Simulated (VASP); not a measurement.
Write the native input for VASP 6.6.1 that does the following.

```yaml
Task: single point
Functional: PBEsol
Potentials_or_basis: VASP PAW PBE potentials, release 64 (Cu_sv_GW, O)
Cutoff: 820 eV
k_mesh: 9 × 9 × 5
Occupations: fermi-dirac, width 0.05 eV
Spin: no spin polarisation
Hubbard_terms: Cu d U = 1.0 eV
Dipole_correction: no
Further_INCAR_settings: ALGO = Normal; EDIFF = 1e-06; NBANDS = 33
```

The structure of CuO lies in POSCAR:

```
CuO
1.0
    2.0444369516     -2.0537295521      0.0000000000
    2.0444369516      2.0537295521      0.0000000000
    0.0000000000      0.0000000000      5.0943042544
Cu O
2 2
Direct
    0.5000000000      0.0000000000      0.0000000000
    0.0000000000      0.5000000000      0.5000000000
    0.5000000000      0.5000000000      0.2500000000
    0.5000000000      0.5000000000      0.7500000000
```

The input as run:

INCAR

```
SYSTEM = CuO
  PREC = Accurate
  ENCUT = 820
  EDIFF = 1E-6
  ISMEAR = -1
  SIGMA = 0.05
  LREAL = .FALSE.
  LASPH = .TRUE.
  NELM = 200
  ALGO = Normal
  ISIF = 2
  LWAVE = .FALSE.
  LCHARG = .TRUE.
  LMAXMIX = 4
  LDAU = .TRUE.
  LDAUTYPE = 2
  LDAUL = 2 -1
  LDAUU = 1 0
  LDAUJ = 0 0
  LDAUPRINT = 1
  GGA = PS
  LELF = .TRUE.
  LVHAR = .TRUE.
  NBANDS = 33
  GGA_COMPAT = .FALSE.
```

KPOINTS

```
Automatic mesh
0
G
  9 9 5
  0 0 0
```

Potentials or basis: VASP PAW PBE potentials, release 64 (Cu_sv_GW, O).

The run is started by

```sh
$ cat potpaw_PBE.64/Cu_sv_GW/POTCAR potpaw_PBE.64/O/POTCAR > POTCAR
$ mpirun -np 1 vasp_std > vasp.out
```

It gave:

| Quantity | Value |
| --- | --- |
| Pressure | -1.3 GPa |
| Band gap on the k mesh | zero (bands 25 and 26 overlap by 0.99 eV) |

Caveat: the PAW data sets were made with another functional, which shifts forces and pressure a little; U without spin polarisation on a metal has little footing.

Run time: 2.7 min on 1 thread of Intel(R) Xeon(R) 6975P-C (Granite Rapids), on a shared host, peak memory 0.33 GiB.
